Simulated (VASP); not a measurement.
**CaSe: G0W0 quasiparticle levels with PBE**

The system is CaSe.

```
Ca Se
1.0
     0.00000    3.27956    3.27956
     3.27956    0.00000    3.27956
     3.27956    3.27956    0.00000
Ca Se
1 1
Direct
  0.00000 0.00000 0.00000
  0.25000 0.25000 0.25000
```

```json
{
 "Program": "VASP 6.6.1",
 "Task": "G0W0 quasiparticle levels",
 "Functional": "PBE",
 "Potentials or basis": "VASP PAW PBE potentials, release 64 (Ca_sv_GW, Se_GW)",
 "Cutoff": "500 eV",
 "k mesh": "4 × 4 × 4",
 "Occupations": "gaussian, width 0.01 eV",
 "Spin": "no spin polarisation",
 "Dipole correction": "no",
 "GW scheme": "G0W0",
 "GW iterations": "1",
 "Cutoff of the response function": "150",
 "Frequency points": "96",
 "Empty bands": "294",
 "Further INCAR settings": "ALGO = EVGW0; EDIFF = 1e-08; NBANDS = 302"
}
```

The quasiparticle gap is 4.59 eV. The least direct quasiparticle gap is 4.63 eV. The band gap of the starting levels on the mesh is 3.20 eV and the least direct gap of the starting levels on the mesh is 3.30 eV.

Wall time 20 min on 1 thread of Intel Xeon 8259CL, on a shared host, peak memory 1 GiB.

Caveat: the k points lie up to 0.41 Å⁻¹ apart; bands, screening cutoff and mesh are small and nothing is extrapolated, so the quasiparticle values aren't converged; the structure was generated, so it needn't be the stable form of CaSe.
